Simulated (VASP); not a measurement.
# As in VASP: single point with r2SCAN+rVV10

Aim: the single point of As with r2SCAN+rVV10.

Program: VASP 6.6.1. These are calculated values, not measurements. Logs are shortened: lines on timing, memory, paths and dates and some standing lists are left out, and cuts for length are marked.

## Step 1: The cell of the first run

The cell holds a slab with vacuum, 2 atoms: a = 3.622 Å, b = 3.622 Å, c = 22.220 Å, α = 90.00°, β = 90.00°, γ = 120.00°.

## Step 2: Single point, r2SCAN+rVV10

POSCAR

```
As
1.0
    3.6216357247      0.0000000000      0.0000000000
   -1.8108178623      3.1364285408      0.0000000000
    0.0000000000      0.0000000000     22.2200000000
As
2
Direct
    0.3333333333      0.6666666667      0.5975785389
    0.6666666667      0.3333333333      0.6586110586
```

INCAR.step1

```
SYSTEM = As
ALGO     = Normal         ! electronic algorithm
DIPOL    = 0.5 0.5 0.628
EDIFF    = 1E-5           ! SCF threshold, eV
ENCUT    = 440            ! plane-wave cutoff, eV
GGA      = PE             ! functional
GGA_COMPAT= .FALSE.      
IDIPOL   = 3            
ISMEAR   = 0              ! smearing method
LASPH    = .TRUE.         ! aspherical terms in the spheres
LCHARG   = .FALSE.        ! write CHGCAR
LDIPOL   = .TRUE.       
LREAL    = .FALSE.        ! projectors in reciprocal space
LWAVE    = .TRUE.         ! write WAVECAR
NBANDS   = 12             ! bands
NELM     = 120            ! most SCF steps
NELMDL   = -8           
PREC     = Accurate       ! precision mode
SIGMA    = 0.04           ! smearing width, eV
```

INCAR.step2

```
SYSTEM = As
ALGO     = Normal         ! electronic algorithm
BPARAM   = 11.95        
CPARAM   = 0.0093       
DIPOL    = 0.5 0.5 0.628
EDIFF    = 1E-6           ! SCF threshold, eV
ENCUT    = 440            ! plane-wave cutoff, eV
GGA_COMPAT= .FALSE.      
IDIPOL   = 3            
ISIF     = 2              ! what is computed and relaxed
ISMEAR   = 0              ! smearing method
ISTART   = 1            
IVDW_NL  = 2            
LASPH    = .TRUE.         ! aspherical terms in the spheres
LCHARG   = .TRUE.         ! write CHGCAR
LDIPOL   = .TRUE.       
LELF     = .TRUE.         ! ELF
LMIXTAU  = .TRUE.       
LREAL    = .FALSE.        ! projectors in reciprocal space
LUSE_VDW = .TRUE.       
LVACPOTAV= .TRUE.       
LVHAR    = .TRUE.       
LWAVE    = .FALSE.        ! write WAVECAR
METAGGA  = R2SCAN         ! meta-GGA
NBANDS   = 12             ! bands
NELM     = 120            ! most SCF steps
PREC     = Accurate       ! precision mode
SIGMA    = 0.04           ! smearing width, eV
```

KPOINTS

```
k-points
0
G
  12 12 1
  0 0 0
```

Potentials or basis: VASP PAW PBE potentials, release 64 (As).

Run with:

```bash
> cat potpaw_PBE.64/As/POTCAR > POTCAR
> cp INCAR.step1 INCAR
> mpirun -np 1 vasp_std > vasp.out
> cp INCAR.step2 INCAR
> mpirun -np 1 vasp_std > vasp.out
```

OUTCAR:

```text
SYSTEM = As
   BPARAM = 11.95
   EDIFF = 1E-6
   ENCUT = 440
   ISIF = 2
   ISMEAR = 0
   ISTART = 1
   IVDW_NL = 2
   LASPH = .TRUE.
   LREAL = .FALSE.
   METAGGA = R2SCAN
   NELM = 120
   PREC = Accurate

 ion  position               nearest neighbor table
   1  0.333  0.667  0.598-   2 2.49   2 2.49   2 2.49
   2  0.667  0.333  0.659-   1 2.49   1 2.49   1 2.49

  LATTYP: Found a hexagonal cell.
 ALAT       =     3.6216357247
 C/A-ratio  =     6.1353492425

  Lattice vectors:

 A1 = (   3.6216357247,   0.0000000000,   0.0000000000)
 A2 = (  -1.8108178623,   3.1364285408,   0.0000000000)
 A3 = (   0.0000000000,   0.0000000000,  22.2200000000)

Analysis of symmetry for initial positions (statically):
=====================================================================
 Subroutine PRICEL returns:
 Original cell was already a primitive cell.

 Routine SETGRP: Setting up the symmetry group for a
 hexagonal supercell.

 Subroutine GETGRP returns: Found 12 space group operations
 (whereof  6 operations were pure point group operations)
 out of a pool of 24 trial point group operations.

The static configuration has the point symmetry C_3v.
 The point group associated with its full space group is D_3d.

Analysis of symmetry for dynamics (positions and initial velocities):
=====================================================================
 Subroutine PRICEL returns:
 Original cell was already a primitive cell.

 Routine SETGRP: Setting up the symmetry group for a
 hexagonal supercell.

 Subroutine GETGRP returns: Found 12 space group operations
 (whereof  6 operations were pure point group operations)
 out of a pool of 24 trial point group operations.

The dynamic configuration has the point symmetry C_3v.
 The point group associated with its full space group is D_3d.

 Subroutine INISYM returns: Found 12 space group operations
 (whereof  6 operations are pure point group operations),
 and found     1 'primitive' translations

----------------------------------------------------------------------------------------

                                     Primitive cell

  volume of cell :     252.3970

  direct lattice vectors                    reciprocal lattice vectors
     3.621635725  0.000000000  0.000000000     0.276118328  0.159416991  0.000000000
    -1.810817862  3.136428541  0.000000000     0.000000000  0.318833982  0.000000000
[... 90 lines left out ...]
   NELECT =      10.0000    total number of electrons
   NUPDOWN=      -1.0000    fix difference up-down
   EMIN   =  10.00;   EMAX   =-10.00  energy-range for DOS
   EFERMI =   0.00;   METHOD = LEGACY
   ISMEAR =     0;   SIGMA  =   0.04  broadening in eV -4-tet -1-fermi 0-gaus
   EFERMI_NEDOS =   21; number of points for ismear=-14 and -15
   IALGO  =     38    algorithm
   IMIX   =      4    mixing-type and parameters
     AMIX     =   0.40;   BMIX     =  1.00
     AMIX_MAG =   1.60;   BMIX_MAG =  1.00
  volume/ion in A,a.u.               =     126.20       851.63
  Fermi-wavevector in a.u.,A,eV,Ry     =   0.558102  1.054659  4.237910  0.311478
  Thomas-Fermi vector in A             =   1.592981
   LORBIT       =      0    0 simple, 1 ext, 2 COOP (PROOUT), +10 PAW based schemes
   METAGGA = R2SCAN    functional components
   LHFCALC =     F    Hartree Fock is set to
   AEXX    =    0.0000 exact exchange contribution
   IVDW_NL    =     2    kernel type
   BPARAM     =11.9500
   IVDW    =     0    specifies the selected vdW correction
   LEPSILON=     F    determine dielectric tensor
   LRPA    =     F    only Hartree local field effects (RPA)
 non-spin polarized calculation
 Gauss-broadening in eV      SIGMA  =   0.04
  energy-cutoff  :      440.00
  volume of cell :      252.40
 maximum number of plane-waves:      5345
 NGX is ok and might be reduce to    28

 number of electron       9.9999999 magnetization

 dipolmoment           0.000000      0.000000     -0.000015 electrons x Angstroem

 Free energy of the ion-electron system (eV)
  ---------------------------------------------------
  ext. energy  EPLUGINS =         0.00000000
  ---------------------------------------------------
  free energy    TOTEN  =       -28.98327212 eV

  energy without entropy =      -28.98327212  energy(sigma->0) =      -28.98327212

 E-fermi :  -3.9807     XC(G=0):  -2.2786

 val. band max:       -4.2186028389   @ k =   0.0000   0.0000   0.0000
 cond. band min:      -2.1243138135   @ k =   0.3333  -0.0000   0.0000
 fundamental gap:      2.0942890254
 Fermi energy:        -3.9807186545

 k-point     1 :       0.0000    0.0000    0.0000
  band No.  band energies     occupation
      1     -18.1082      2.00000
      2     -11.2510      2.00000
      3      -4.3930      2.00000
      4      -4.2186      2.00000
      5      -4.2186      2.00000
      6      -1.8591      0.00000
      7      -0.3700      0.00000
      8      -0.3700      0.00000
      9       1.5011      0.00000
     10       1.6520      0.00000
     11       2.1822      0.00000
     12       2.6471      0.00000
[... 256 lines left out ...]
 k-point    19 :       0.3333    0.3333    0.0000
  band No.  band energies     occupation
      1     -14.3986      2.00000
      2     -14.3986      2.00000
      3      -8.6005      2.00000
      4      -6.0093      2.00000
      5      -6.0092      2.00000
      6      -1.6147      0.00000
      7       1.0494      0.00000
      8       1.0494      0.00000
      9       4.6996      0.00000
     10       5.4243      0.00000
     11       5.4244      0.00000
     12       6.2120      0.00000

------------------------ aborting loop because EDIFF is reached ----------------------------------------

  FORCE on cell =-STRESS in cart. coord.  units (eV):
  Direction    XX          YY          ZZ          XY          YZ          ZX
  --------------------------------------------------------------------------------------
  -------------------------------------------------------------------------------------
  Total       -0.7446728     -0.7446728      0.1160686     -0.0000000      0.0000000     -0.0000000
  in kB       -4.7270682     -4.7270682      0.7367855     -0.0000000      0.0000000     -0.0000000
  external PRESSURE =      -2.9057836 kB  Pullay stress =       0.0000000 kB

 VOLUME and BASIS-vectors are now :
 -----------------------------------------------------------------------------
  energy-cutoff  :      440.00
  volume of cell :      252.40
      direct lattice vectors                 reciprocal lattice vectors
     3.621635725  0.000000000  0.000000000     0.276118328  0.159416991  0.000000000
    -1.810817862  3.136428541  0.000000000     0.000000000  0.318833982  0.000000000
     0.000000000  0.000000000 22.220000000     0.000000000  0.000000000  0.045004500

 POSITION                                       TOTAL-FORCE (eV/Angst)
 -----------------------------------------------------------------------------------
     -0.00000      2.09095     13.27820        -0.000000      0.000000     -0.095917
      1.81082      1.04548     14.63434         0.000000     -0.000000      0.095917
 -----------------------------------------------------------------------------------
    total drift:                                0.000000     -0.000000     -0.000114

  FREE ENERGIE OF THE ION-ELECTRON SYSTEM (eV)
  ---------------------------------------------------
  free  energy   TOTEN  =       -28.9832721197 eV

  energy  without entropy=      -28.9832721197  energy(sigma->0) =      -28.98327212

 vacuum level on the upper side and lower side of the slab         1.691         1.691
```

Wall time 7.3 min (1 thread of Intel Xeon (Emerald Rapids), shared host); peak memory 0.82 GiB.

What came out:

| Item | Value |
| --- | --- |
| Free energy | -28.9833 eV |
| Largest force | 0.096 eV/Å |
| Band gap on the k mesh | 2.09 eV (least direct gap 2.31 eV) |

Forces in eV/Å, atoms in the order of the input:
```
As   0.000  0.000 -0.096
As   0.000  0.000  0.096
```

Levels at points of the mesh, in eV from the valence-band top:
| k point | band 2 | band 3 | band 4 | band 5 | band 6 | band 7 | band 8 | band 9 |
| --- | --- | --- | --- | --- | --- | --- | --- | --- |
| (0.00, 0.00, 0.00) | -7.03 | -0.17 | 0.00 | 0.00 | 2.36 | 3.85 | 3.85 | 5.72 |
| (0.50, 0.00, 0.00) | -9.28 | -3.24 | -1.93 | -1.30 | 2.39 | 3.81 | 5.09 | 7.12 |

Caveat: the PAW data sets were made with another functional, which shifts forces and pressure a little.
